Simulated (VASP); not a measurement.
Set up this calculation in VASP 6.6.1, as the native input.

- Task: single point
- Functional: PBE
- Potentials or basis: VASP PAW PBE potentials, release 64 (Zn, S)
- Cutoff: 500 eV
- k mesh: 6 × 6 × 4
- Occupations: gaussian, width 0.01 eV
- Spin: no spin polarisation
- Dipole correction: no
- Further INCAR settings: ALGO = Normal; EDIFF = 1e-06; NBANDS = 26

The structure of ZnS lies in POSCAR:

```
ZnS
1.0
    3.7628997309      0.0000000000      0.0000000000
   -1.8814498655      3.2587667589      0.0000000000
    0.0000000000      0.0000000000      6.1839332883
Zn S
2 2
Direct
    0.3333333333      0.6666666667      0.0056535670
    0.6666666667      0.3333333333      0.5056535670
    0.3333333333      0.6666666667      0.3793464330
    0.6666666667      0.3333333333      0.8793464330
```

One way to write it, as run:

INCAR

```
SYSTEM = ZnS
ALGO = Normal
EDIFF = 1E-6
ENCUT = 500
GGA = PE
GGA_COMPAT = .False.
ISIF = 2
ISMEAR = 0
LASPH = .True.
LCHARG = .False.
LREAL = .False.
LWAVE = .False.
NBANDS = 26
NELM = 120
PREC = Accurate
SIGMA = 0.01
```

KPOINTS

```
k-points
0
Gamma
  6 6 4
  0 0 0
```

Potentials or basis: VASP PAW PBE potentials, release 64 (Zn, S).

Run with:

```sh
$ cat potpaw_PBE.64/Zn/POTCAR potpaw_PBE.64/S/POTCAR > POTCAR
$ mpirun -np 1 vasp_std > vasp.out
```

It gave:

The pressure is 5.2 GPa. The band gap on the k mesh is 2.36 eV.

Caveat: the cell stands under pressure.

Wall time 35 s on 1 thread of Intel Xeon 8481C (shared host), peak memory 0.2 GiB.
